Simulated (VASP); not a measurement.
A run of VASP 6.6.1 is set up as follows.

Contents of INCAR:

```
  PREC = Accurate
  ENCUT = 500
  EDIFF = 1E-7
  ISMEAR = 0
  SIGMA = 0.1
  LREAL = False
  LASPH = True
  NELM = 120
  ALGO = Normal
  ISIF = 3
  LWAVE = False
  LCHARG = False
  GGA = PE
  IBRION = 2
  NSW = 100
  EDIFFG = -0.01
  GGA_COMPAT = False
  NELMIN = 4
```

Contents of KPOINTS:

```
regular mesh
0
Gamma
  8 8 8
```

Contents of POSCAR:

```
Si5Mo2
1.0
   -3.1202417114      3.1202417114      2.7047068693
    3.1202417114     -3.1202417114      2.7047068693
    3.1202417114      3.1202417114     -2.7047068693
Si Mo
5 2
Direct
    0.6993507859      0.3006492141      0.0000000000
    0.3006492141      0.6993507859      0.0000000000
    0.6993507859      0.6993507859      0.3987015717
    0.3006492141      0.3006492141      0.6012984283
    0.0000000000      0.0000000000      0.0000000000
    0.2500000000      0.7500000000      0.5000000000
    0.7500000000      0.2500000000      0.5000000000
```

Potentials or basis: VASP PAW PBE potentials, release 64 (Si, Mo_sv).

Run with:

```console
$ cat potpaw_PBE.64/Si/POTCAR potpaw_PBE.64/Mo_sv/POTCAR > POTCAR
$ mpirun -np 1 vasp_std > vasp.out
```

Problem. What does it give for the band gap on the k mesh?

Solution. Zero (bands 24 and 25 overlap by 1.35 eV).

Forces on the atoms (eV/Å):
```
Si  -0.002  0.002  0.000
Si   0.002 -0.002  0.000
Si   0.002  0.002  0.000
Si  -0.002 -0.002  0.000
Si   0.000  0.000  0.000
Mo   0.000  0.000  0.000
Mo   0.000  0.000  0.000
```

Cost: the PBE cell relaxation behind this (7 atoms in its input) took 10 min of wall time on one MPI rank of virtual AMD Turin. The host was shared with other jobs.
